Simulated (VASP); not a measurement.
Set up this calculation in VASP 6.6.1, as the native input.

- Task: single point
- Functional: HSE06
- Potentials or basis: VASP PAW PBE potentials, release 64 (Co)
- Cutoff: 520 eV
- k mesh: 10 × 10 × 10
- Occupations: gaussian, width 0.05 eV
- Spin: collinear spin, ferromagnetic start
- Starting moments: [2.2] μB
- Dipole correction: no
- Grid for exact exchange (PRECFOCK): Normal
- Further INCAR settings: ALGO = Normal; EDIFF = 1e-06; NBANDS = 14
- Share of exact exchange: 0.25
- Screening parameter: 0.2079 1/Å

The system is Co.

```
Co
1.0
     0.00000    1.77568    1.77568
     1.77568    0.00000    1.77568
     1.77568    1.77568    0.00000
Co
1
Direct
  0.00000 0.00000 0.00000
```

This isn't the form of Co at room conditions, which is hcp.

These files were run (other wordings do the same):

POSCAR

```
Co
1.0
    0.0000000000      1.7756810699      1.7756810699
    1.7756810699      0.0000000000      1.7756810699
    1.7756810699      1.7756810699      0.0000000000
Co
1
Direct
    0.0000000000      0.0000000000      0.0000000000
```

INCAR.step1

```
ALGO = Normal
EDIFF = 1E-5
ENCUT = 520
GGA = PE
ISIF = 2
ISMEAR = 0
ISPIN = 2
KPAR = 4
LASPH = T
LCHARG = F
LMAXMIX = 4
LORBIT = 11
LREAL = F
LWAVE = T
MAGMOM = 2.2
NBANDS = 14
NELM = 150
PREC = Accurate
SIGMA = 0.05
```

INCAR.step2

```
ALGO = Normal
EDIFF = 1E-6
ENCUT = 520
GGA = PE
HFSCREEN = 0.2079
ISIF = 2
ISMEAR = 0
ISPIN = 2
ISTART = 1
KPAR = 4
LASPH = T
LCHARG = F
LHFCALC = T
LMAXMIX = 4
LORBIT = 11
LREAL = F
LWAVE = F
MAGMOM = 2.2
NBANDS = 14
NELM = 150
PREC = Accurate
PRECFOCK = Normal
SIGMA = 0.05
```

KPOINTS

```
k-points
0
Gamma
  10 10 10
```

Potentials or basis: VASP PAW PBE potentials, release 64 (Co).

The run is started by

```console
$ cat potpaw_PBE.64/Co/POTCAR > POTCAR
$ cp INCAR.step1 INCAR
$ mpirun -np 4 vasp_std > vasp.out
$ cp INCAR.step2 INCAR
$ mpirun -np 4 vasp_std > vasp.out
```

Results of the run:

The pressure is -0.6 GPa and the net moment is 1.78 μB per cell. The site moments are Co +1.85 μB and the valence electrons inside the program's atomic spheres are Co 8.24.

Caveat: the PAW data sets were made with another functional, which shifts forces and pressure a little.

Run time: 80 min on 4 MPI ranks on Intel(R) Xeon(R) Platinum 8259CL CPU @ 2.50GHz (Skylake/Cascade Lake), with other jobs on the host, peak memory 0.24 GiB a rank.
